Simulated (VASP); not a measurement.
Wanted: the native input for a VASP 6.6.1 run.

```yaml
Task: single point
Functional: PBE
Potentials_or_basis: VASP PAW PBE potentials, release 64 (Mg, Zn, Te)
Cutoff: 600 eV
k_mesh: 6 × 6 × 6
Occupations: gaussian, width 0.01 eV
Spin: no spin polarisation
Dipole_correction: no
Further_INCAR_settings: ALGO = Normal; EDIFF = 1e-06; NBANDS = 41
```

The structure of MgZn3Te4 lies in POSCAR:

```
MgZn3Te4
1.0
    6.2645666000      0.0000000000      0.0000000000
    0.0000000000      6.2645666000      0.0000000000
    0.0000000000      0.0000000000      6.2645666000
Mg Zn Te
1 3 4
Direct
    0.0000000000      0.0000000000      0.0000000000
    0.0000000000      0.5000000000      0.5000000000
    0.5000000000      0.0000000000      0.5000000000
    0.5000000000      0.5000000000      0.0000000000
    0.2567380000      0.2567380000      0.7432620000
    0.2567380000      0.7432620000      0.2567380000
    0.7432620000      0.2567380000      0.2567380000
    0.7432620000      0.7432620000      0.7432620000
```

One way to write it, as run:

INCAR

```
PREC = Accurate
ENCUT = 600
EDIFF = 1E-6
ISMEAR = 0
SIGMA = 0.01
LREAL = F
LASPH = T
NELM = 120
ALGO = Normal
ISIF = 2
LWAVE = F
LCHARG = F
GGA = PE
NBANDS = 41
GGA_COMPAT = F
```

KPOINTS

```
regular mesh
0
Gamma
  6 6 6
```

Potentials or basis: VASP PAW PBE potentials, release 64 (Mg, Zn, Te).

The run is started by

```bash
$ cat potpaw_PBE.64/Mg/POTCAR potpaw_PBE.64/Zn/POTCAR potpaw_PBE.64/Te/POTCAR > POTCAR
$ mpirun -np 1 vasp_std > vasp.out
```

It gave:

```json
{
 "Pressure": "0.0 GPa",
 "Largest force": "0.008 eV/Å",
 "Band gap on the k mesh": "1.24 eV"
}
```

Caveat: spin-orbit coupling is left out, which moves the levels of the heavy elements.

Run time: 4.9 min on 1 thread of Oxide Virtual Turin-like Processor, with other jobs on the host, peak memory 0.46 GiB.
